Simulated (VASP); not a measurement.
Write the native input for VASP 6.6.1 that does the following.

- Task: single point
- Functional: PBE
- Potentials or basis: VASP PAW PBE potentials, release 64 (W_sv, C)
- Cutoff: 600 eV
- k mesh: 11 × 11 × 10
- Occupations: methfessel-paxton, width 0.1 eV
- Spin: no spin polarisation
- Dipole correction: no
- Further INCAR settings: ALGO = Normal; EDIFF = 1e-06; NBANDS = 16

The structure of WC lies in POSCAR:

```
WC
1.0
    2.9727947124      0.0000000000      0.0000000000
   -1.4863973562      2.5745159088      0.0000000000
    0.0000000000      0.0000000000      2.9013003548
W C
1 1
Direct
    0.0000000000      0.0000000000      0.0000000000
    0.6666666667      0.3333333333      0.5000000000
```

The input as run:

INCAR

```
ALGO = Normal
EDIFF = 1E-6
ENCUT = 600
GGA = PE
GGA_COMPAT = False
ISIF = 2
ISMEAR = 1
LASPH = True
LCHARG = False
LREAL = False
LWAVE = False
NBANDS = 16
NELM = 120
PREC = Accurate
SIGMA = 0.1
```

KPOINTS

```
k-points
0
Gamma
  11 11 10
```

Potentials or basis: VASP PAW PBE potentials, release 64 (W_sv, C).

Launch:

```bash
$ cat potpaw_PBE.64/W_sv/POTCAR potpaw_PBE.64/C/POTCAR > POTCAR
$ mpirun -np 1 vasp_std > vasp.out
```

It gave:

* Pressure: -17.7 GPa
* Band gap on the k mesh: zero (bands 9 and 10 overlap by 1.14 eV)

Caveat: the cell stands under tension; spin-orbit coupling is left out, which moves the levels of the heavy elements.

It took 28 s on 1 thread of Intel Xeon 8481C (shared host), peak memory 0.17 GiB.
